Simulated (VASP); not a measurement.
# SnSe (I4/mmm) in VASP: a series of runs, part 4 of 4

VASP 6.6.1.

## Step 6: Electric field gradients, PBEsol (equal xx and yy strain of +2 %)

File INCAR:

```
ALGO = Normal ; EDIFF = 1E-8
ENCUT = 400 ; GGA = PS
GGA_COMPAT = False ; ISIF = 2
ISMEAR = -1 ; LASPH = True
LCHARG = False ; LEFG = True
LREAL = False ; LWAVE = False
NBANDS = 17 ; NELM = 120
PREC = Accurate ; SIGMA = 0.01
```

File KPOINTS:

```
k-points
0
Gamma
  7 7 7
```

File POSCAR:

```
SnSe
1.0
    0.0000000000      3.0702000000      3.0100000000
    3.0702000000      0.0000000000      3.0100000000
    3.0702000000      3.0702000000      0.0000000000
Sn Se
1 1
Direct
    0.0000000000      0.0000000000      0.0000000000
    0.5000000000      0.5000000000      0.5000000000
```

Potentials or basis: VASP PAW PBE potentials, release 64 (Sn_d, Se).

The run is started by

```
$ cat potpaw_PBE.64/Sn_d/POTCAR potpaw_PBE.64/Se/POTCAR > POTCAR
$ mpirun -np 1 vasp_std > vasp.out
```

OUTCAR:

```text
EDIFF = 1E-8
   ENCUT = 400
   GGA = PS
   ISIF = 2
   ISMEAR = -1
   LASPH = True
   LREAL = False
   NELM = 120
   PREC = Accurate

 ion  position               nearest neighbor table
   1  0.000  0.000  0.000-   2 3.01   2 3.01   2 3.07   2 3.07   2 3.07   2 3.07
   2  0.500  0.500  0.500-   1 3.01   1 3.01   1 3.07   1 3.07   1 3.07   1 3.07

  LATTYP: Found a body centered tetragonal cell.
 ALAT       =     4.3419184792
 C/A-ratio  =     1.3864838847

  Lattice vectors:

 A1 = (   0.0000000000,  -3.0702000000,  -3.0100000000)
 A2 = (   0.0000000000,   3.0702000000,  -3.0100000000)
 A3 = (   3.0702000000,   0.0000000000,   3.0100000000)

Analysis of symmetry for initial positions (statically):
=====================================================================
 Subroutine PRICEL returns:
 Original cell was already a primitive cell.

 Routine SETGRP: Setting up the symmetry group for a
 body centered tetragonal supercell.

 Subroutine GETGRP returns: Found 16 space group operations
 (whereof 16 operations were pure point group operations)
 out of a pool of 16 trial point group operations.

The static configuration has the point symmetry D_4h.

Analysis of symmetry for dynamics (positions and initial velocities):
=====================================================================
 Subroutine PRICEL returns:
 Original cell was already a primitive cell.

 Routine SETGRP: Setting up the symmetry group for a
 body centered tetragonal supercell.

 Subroutine GETGRP returns: Found 16 space group operations
 (whereof 16 operations were pure point group operations)
 out of a pool of 16 trial point group operations.

The dynamic configuration has the point symmetry D_4h.

 Subroutine INISYM returns: Found 16 space group operations
 (whereof 16 operations are pure point group operations),
 and found     1 'primitive' translations

----------------------------------------------------------------------------------------

                                     Primitive cell

  volume of cell :      56.7453

  direct lattice vectors                    reciprocal lattice vectors
     0.000000000  3.070200000  3.010000000    -0.162855840  0.162855840  0.166112957
     3.070200000  0.000000000  3.010000000     0.162855840 -0.162855840  0.166112957
     3.070200000  3.070200000  0.000000000     0.162855840  0.162855840 -0.166112957

  length of vectors
     4.299561378  4.299561378  4.341918479     0.283967540  0.283967540  0.283967540

  position of ions in fractional coordinates (direct lattice)
     0.000000000  0.000000000  0.000000000
     0.500000000  0.500000000  0.500000000

  ion indices of the primitive-cell ions
   primitive index   ion index
                 1           1
                 2           2

----------------------------------------------------------------------------------------

 KPOINTS: k-points

Automatic generation of k-mesh.
 Grid dimensions read from file:
 generate k-points for:    7    7    7
[... 65 lines left out ...]
   LREAL  =      F    real-space projection
   EDIFFG = 0.1E-06   stopping-criterion for IOM
   NSW    =      0    number of steps for IOM
   IBRION =     -1    ionic relax: 0-MD 1-quasi-New 2-CG
   NFREE  =      0    steps in history (QN), initial steepest desc. (CG)
   ISIF   =      2    stress and relaxation
   ISYM   =      2    0-nonsym 1-usesym 2-fastsym
   POTIM  = 0.5000    time-step for ionic-motion
   TEBEG  =    0.0;   TEEND  =   0.0 temperature during run
   PSTRESS=    0.0 pullay stress
   NELECT =      20.0000    total number of electrons
   NUPDOWN=      -1.0000    fix difference up-down
   EMIN   =  10.00;   EMAX   =-10.00  energy-range for DOS
   EFERMI =   0.00;   METHOD = LEGACY
   ISMEAR =    -1;   SIGMA  =   0.01  broadening in eV -4-tet -1-fermi 0-gaus
   EFERMI_NEDOS =   21; number of points for ismear=-14 and -15
   IALGO  =     38    algorithm
   IMIX   =      4    mixing-type and parameters
     AMIX     =   0.40;   BMIX     =  1.00
     AMIX_MAG =   1.60;   BMIX_MAG =  1.00
  volume/ion in A,a.u.               =      28.37       191.47
  Fermi-wavevector in a.u.,A,eV,Ry     =   1.156400  2.185280 18.194551  1.337262
  Thomas-Fermi vector in A             =   2.293021
   LORBIT       =      0    0 simple, 1 ext, 2 COOP (PROOUT), +10 PAW based schemes
   GGA     = PS    functional components
   LHFCALC =     F    Hartree Fock is set to
   AEXX    =    0.0000 exact exchange contribution
   IVDW    =     0    specifies the selected vdW correction
   LEPSILON=     F    determine dielectric tensor
   LRPA    =     F    only Hartree local field effects (RPA)
 non-spin polarized calculation
  energy-cutoff  :      400.00
  volume of cell :       56.75
 maximum number of plane-waves:      1041
   NGX = 13   NGY = 13   NGZ = 15

 number of electron      20.0000011 magnetization

 Free energy of the ion-electron system (eV)
  ---------------------------------------------------
  ext. energy  EPLUGINS =         0.00000000
  ---------------------------------------------------
  free energy    TOTEN  =        -8.93144290 eV

  energy without entropy =       -8.93144290  energy(sigma->0) =       -8.93144290

 E-fermi :   5.1518     XC(G=0):  -9.5983

 val. band max:        4.8775841477   @ k =  -0.2857  -0.0000   0.1429
 cond. band min:       5.6203838576   @ k =  -0.2857   0.1429   0.0000
 fundamental gap:      0.7427997098
 Fermi energy:         5.1517958086

 k-point     1 :       0.0000    0.0000    0.0000
  band No.  band energies     occupation
      1     -16.4911      2.00000
      2     -16.4893      2.00000
      3     -16.4846      2.00000
      4     -16.4846      2.00000
      5     -16.4800      2.00000
      6      -8.6045      2.00000
[... 457 lines left out ...]
      4     -16.4763      2.00000
      5     -16.4721      2.00000
      6      -7.6155      2.00000
[... 9 lines left out ...]
     16      15.2554      0.00000
     17      16.2317      0.00000

 [... further k-points ...]
[... 5 lines left out ...]
  --------------------------------------------------------------------------------------
  -------------------------------------------------------------------------------------
  Total       -1.4978701     -1.4978701     -0.8080284      0.0000000      0.0000000      0.0000000
  in kB      -42.2916764    -42.2916764    -22.8143122      0.0000000      0.0000000      0.0000000
  external PRESSURE =     -35.7992217 kB  Pullay stress =       0.0000000 kB

 VOLUME and BASIS-vectors are now :
 -----------------------------------------------------------------------------
  energy-cutoff  :      400.00
  volume of cell :       56.75
      direct lattice vectors                 reciprocal lattice vectors
     0.000000000  3.070200000  3.010000000    -0.162855840  0.162855840  0.166112957
     3.070200000  0.000000000  3.010000000     0.162855840 -0.162855840  0.166112957
     3.070200000  3.070200000  0.000000000     0.162855840  0.162855840 -0.166112957

 POSITION                                       TOTAL-FORCE (eV/Angst)
 -----------------------------------------------------------------------------------
      0.00000      0.00000      0.00000         0.000000      0.000000      0.000000
      3.07020      3.07020      3.01000         0.000000     -0.000000     -0.000000
 -----------------------------------------------------------------------------------
    total drift:                               -0.000000      0.000000      0.000000

  FREE ENERGIE OF THE ION-ELECTRON SYSTEM (eV)
  ---------------------------------------------------
  free  energy   TOTEN  =        -8.9314429012 eV

  energy  without entropy=       -8.9314429012  energy(sigma->0) =       -8.93144290

 Electric field gradients (V/A^2)
---------------------------------------------------------------------
 ion       V_xx      V_yy      V_zz      V_xy      V_xz      V_yz
---------------------------------------------------------------------
   1      13.388    13.388   -26.777    -0.001     0.000     0.000
   2       1.312     1.312    -2.624     0.000     0.000     0.000
---------------------------------------------------------------------

 Electric field gradients after diagonalization (V/A^2)
 (convention: |V_zz| > |V_xx| > |V_yy|)
----------------------------------------------------------------------
 ion       V_xx      V_yy      V_zz     asymmetry (V_yy - V_xx)/ V_zz
----------------------------------------------------------------------
   1      13.389    13.388   -26.777       0.000
   2       1.312     1.312    -2.624       0.000
----------------------------------------------------------------------

           NMR quadrupolar parameters

 Cq : quadrupolar parameter    Cq=e*Q*V_zz/h
 eta: asymmetry parameters     (V_yy - V_xx)/ V_zz
 Q  : nuclear electric quadrupole moment in mb (millibarn)
----------------------------------------------------------------------
 ion       Cq(MHz)       eta       Q (mb)
----------------------------------------------------------------------
   1      -0.065       0.000       1.000
   2      -0.006       0.000       1.000
----------------------------------------------------------------------
```

stdout:

```text
POSCAR found type information on POSCAR SnSe
 POSCAR found :  2 types and       2 ions
 scaLAPACK will be used
 -----------------------------------------------------------------------------
|                                                                             |
|                                                                             |
|     You enforced a specific xc type in the INCAR file but a different       |
|     I HOPE YOU KNOW WHAT YOU ARE DOING!                                     |
|                                                                             |
 -----------------------------------------------------------------------------

 LDA part: xc-table for (Slater+PW92), standard interpolation
 POSCAR, INCAR and KPOINTS ok, starting setup
 FFT: planning ... GRIDC
 FFT: planning ... GRID_SOFT
 FFT: planning ... GRID
 WAVECAR not read
 entering main loop
ion   1

ion   2
```

Run time: 45 s. Hardware: 1 thread of Intel Xeon 8259CL, shared host; peak memory 0.17 GiB.

Results:

| Item | Value |
| --- | --- |
| Free energy | -8.9314 eV |
| Pressure | -3.6 GPa |
| Band gap on the k mesh | 0.74 eV (least direct gap 0.76 eV) |
| Largest electric field gradient by atom | Sn -26.8; Se -2.6 V/Å² |

Levels at points of the mesh, in eV from the valence-band top:
| k point | band 8 | band 9 | band 10 | band 11 | band 12 | band 13 |
| --- | --- | --- | --- | --- | --- | --- |
| (0.00, 0.00, 0.00) | -2.06 | -1.87 | -1.87 | 4.12 | 4.12 | 4.58 |

Electric field gradients, principal values (V/Å²):
```
atom   least  middle  greatest (by size)
1 Sn  13.388  13.389             -26.777
2 Se   1.312   1.312              -2.624
```

Caveat: the cell differs from its parent crystal (equal xx and yy strain of +2 %); the cell stands under tension; semilocal functionals underestimate gaps, and a narrow one can read as zero; without QUAD_EFG the Cq values of the log hold for a quadrupole moment of 1 mb, not for the nuclei; the PAW data sets were made with another functional, which shifts forces and pressure a little; spin-orbit coupling is left out, which moves the levels of the heavy elements. A k mesh can miss the band edges.

## Step 7: Summary

```tsv
cell	gap on the mesh (eV)	pressure (GPa)
a = 4.214, b = 4.214, c = 4.257 Å, angles 59.7, 59.7, 60.7°, 2 atoms	0.62	-0.8
a = 4.278, b = 4.278, c = 4.299 Å, angles 59.8, 59.8, 60.3°, 2 atoms	0.74	-2.8
a = 4.300, b = 4.300, c = 4.257 Å, angles 60.3, 60.3, 59.3°, 2 atoms	0.67	-2.8
a = 4.300, b = 4.300, c = 4.342 Å, angles 59.7, 59.7, 60.7°, 2 atoms	0.74	-3.6
```

Alike in all rows: task electric field gradients; level PBEsol; potentials or basis VASP PAW PBE potentials, release 64 (Sn_d, Se); no spin polarisation; k mesh 7 × 7 × 7; cutoff (eV) 400; smearing fermi-dirac 0.01 eV.

Caveats: semilocal functionals underestimate gaps, and a narrow one can read as zero; the PAW data sets were made with another functional, which shifts forces and pressure a little; spin-orbit coupling is left out, which moves the levels of the heavy elements; the cell stands under tension (at least some runs).

Total energies depend on the potentials used, so only differences within one code and one set of settings carry meaning.
